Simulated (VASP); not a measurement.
Here is a VASP 6.6.1 calculation.

The input INCAR:

```
ALGO = Normal
EDIFF = 1E-7
ENCUT = 520
GGA = PE
ISIF = 2
ISMEAR = 0
LASPH = T
LCHARG = T
LELF = T
LREAL = F
LVHAR = T
LWAVE = F
NBANDS = 46
NELM = 80
PREC = Accurate
SIGMA = 0.05
```

Contents of KPOINTS:

```
k-points
0
Gamma
  6 6 6
```

POSCAR

```
GaN
1.0
    4.5484769880      0.0000000000      0.0000000000
    0.0000000000     -4.5484769880      0.0000000000
    0.0000000000      0.0000000000     -4.5484769880
Ga N
4 4
Direct
   -0.0095885909     -0.0357913049     -0.0001728088
    0.5550081516      0.5414260130     -0.0481813256
    0.4236442025     -0.1212539963      0.4376828574
   -0.0159570152      0.5450688953      0.4559402160
    0.7253863947      0.7757562117      0.7865529116
    0.3113871434      0.2460636947      0.7900798322
    0.2883912650      0.7805283673      0.1970385332
    0.7217284488      0.2682021191      0.3810597840
```

Potentials or basis: VASP PAW PBE potentials, release 64 (Ga_d, N).

Launch:

```sh
$ cat potpaw_PBE.64/Ga_d/POTCAR potpaw_PBE.64/N/POTCAR > POTCAR
$ mpirun -np 1 vasp_std > vasp.out
```

Question: What does it give for the pressure?

Answer: 48.0 GPa.

Question: Predict the largest force.

Answer: 43.386 eV/Å.

Stress tensor (GPa, compression positive):
```
 42.74 -29.86 -27.00
-29.86  29.17  11.01
-27.00  11.01  72.04
```

Caveat: the cell differs from its parent crystal (atoms moved at random); forces of over 1 eV/Å act on the atoms, so gaps and moduli don't describe the material at rest.

Cost: the PBE single point behind this (8 atoms in its input) took 5.7 min of wall time on one MPI rank of Intel Xeon Platinum 8559C (Emerald Rapids). The host was shared with other jobs, which can slow a run.
